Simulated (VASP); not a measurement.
GaSb, 2 atoms in the cell. It takes space group I-4m2 (No. 119, tetragonal). Conventional cell: a = 4.321 Å, b = 4.321 Å, c = 6.264 Å, α = 90.00°, β = 90.00°, γ = 90.00°. Ga (site symmetry -4m2) has 4 Sb at 2.67 Å within 3.5 Å. Within 3.5 Å of Sb (site symmetry -4m2) lie 4 Ga at 2.67 Å.  This cell differs from its parent crystal: strain +0.000 along x and y, +0.025 along z.

- Program: VASP 6.6.1
- Task: single point
- Functional: PBEsol
- Potentials or basis: VASP PAW PBE potentials, release 64 (Ga_d, Sb)
- Cutoff: 520 eV
- k mesh: 18 × 18 × 18
- Occupations: gaussian, width 0.15 eV
- Spin: no spin polarisation
- Dipole correction: no
- Further INCAR settings: ALGO = Normal; EDIFF = 1e-07; NBANDS = 16

Potentials or basis: VASP PAW PBE potentials, release 64 (Ga_d, Sb).

Command:

```sh
$ cat potpaw_PBE.64/Ga_d/POTCAR potpaw_PBE.64/Sb/POTCAR > POTCAR
$ mpirun -np 1 vasp_std > vasp.out
```

Hardware: 1 thread of Intel(R) Xeon(R) 6975P-C (Granite Rapids) (shared host).

Q: How long does it take, and how much memory?

A: Run time: 3 min on 1 thread of Intel(R) Xeon(R) 6975P-C (Granite Rapids), on a shared host, peak memory 0.57 GiB. Counts: scf iterations 13, k points 480.
